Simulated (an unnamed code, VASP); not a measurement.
## Two plane-wave programs on SnSe2

```
CELL_PARAMETERS angstrom
6.18406 0.00000 0.00000
0.00000 6.18406 0.00000
0.00000 0.00000 5.44476
ATOMIC_POSITIONS crystal
Sn 0.00000 0.00000 0.00000
Sn 0.50000 0.50000 0.00000
Se 0.21203 0.21203 0.00000
Se 0.78797 0.78797 0.00000
Se 0.78797 0.21203 0.00000
Se 0.21203 0.78797 0.00000
```

Alike in both runs: task single point; functional PBE; k mesh 4 × 4 × 4; occupations gaussian, width 0.1 eV; no spin polarisation.

|  | VASP | unnamed code |
| --- | --- | --- |
| version | VASP 6.6.1 | unnamed code |
| potentials or method | VASP PAW PBE potentials, release 64 (Sn_d, Se) | scalar-relativistic, plane waves, PAW |
| plane-wave cutoff (eV) | 520 | 420 |
| valence electrons in the cell | 52 | 92 |

The unnamed code gave:

```
gap on the k mesh at the Fermi level (eV) : none
rms of the force components (eV/Å)        : 13.906
```

Task: Which values does VASP return?

Result: gap on the k mesh at the Fermi level (eV): none; rms of the force components (eV/Å): 14.074.

Atom by atom the forces differ by 0.168 eV/Å (rms over components). A gap of «none» marks a metal or a gap that the smearing closes. VASP's potentials hold 52 valence electrons a cell and the unnamed code's 92, so a difference there can come from the potentials and not from the codes.

Time and hardware:

- unnamed code: 6.3 s of wall time on 1 thread of an AMD EPYC 9R45 (Zen 5), started by `dft run input.yaml --threads 1 --pin off --max-ram 2560MiB --backend cpu --events-out ev --progress --plain --runs-dir out`.

Each time is that of a single run on a host shared with other jobs, which can slow it. A run may also have computed things that aren't shown. The unnamed code was a development build.
